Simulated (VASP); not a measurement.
Set up this calculation in VASP 6.6.1, as the native input.

* Task: single point
* Functional: PBE
* Potentials or basis: VASP PAW PBE potentials, release 64 (Cu, Al)
* Cutoff: 520 eV
* k mesh: 15 × 15 × 15
* Occupations: fermi-dirac, width 0.1 eV
* Spin: no spin polarisation
* Dipole correction: no
* Further INCAR settings: ALGO = Normal; EDIFF = 1e-07; NBANDS = 14

The structure of AlCu (rocksalt type) lies in POSCAR:

```
AlCu
1.0
    0.0000000000      2.1514710287      2.1514710287
    2.1514710287      0.0000000000      2.1514710287
    2.1514710287      2.1514710287      0.0000000000
Cu Al
1 1
Direct
    0.0000000000      0.0000000000      0.0000000000
    0.5000000000      0.5000000000      0.5000000000
```

These files were run (other wordings do the same):

INCAR

```
SYSTEM = AlCu
PREC = Accurate ; ENCUT = 520
EDIFF = 1E-7 ; ISMEAR = -1
SIGMA = 0.1 ; LREAL = .FALSE.
LASPH = .TRUE. ; NELM = 100
ALGO = Normal ; ISIF = 2
LWAVE = .FALSE. ; LCHARG = .FALSE.
GGA = PE ; NBANDS = 14
```

KPOINTS

```
regular mesh
0
G
  15 15 15
  0 0 0
```

Potentials or basis: VASP PAW PBE potentials, release 64 (Cu, Al).

Command:

```bash
$ cat potpaw_PBE.64/Cu/POTCAR potpaw_PBE.64/Al/POTCAR > POTCAR
$ mpirun -np 1 vasp_std > vasp.out
```

It gave:

The pressure is 110.0 GPa and the band gap on the k mesh is zero (band 7 reaches 21.14 eV, above the bottom of band 8 at 10.94 eV).

It took 18 s on 1 thread of Intel(R) Xeon(R) Platinum 8375C CPU @ 2.90GHz (Ice Lake), on a shared host, peak memory 0.16 GiB.
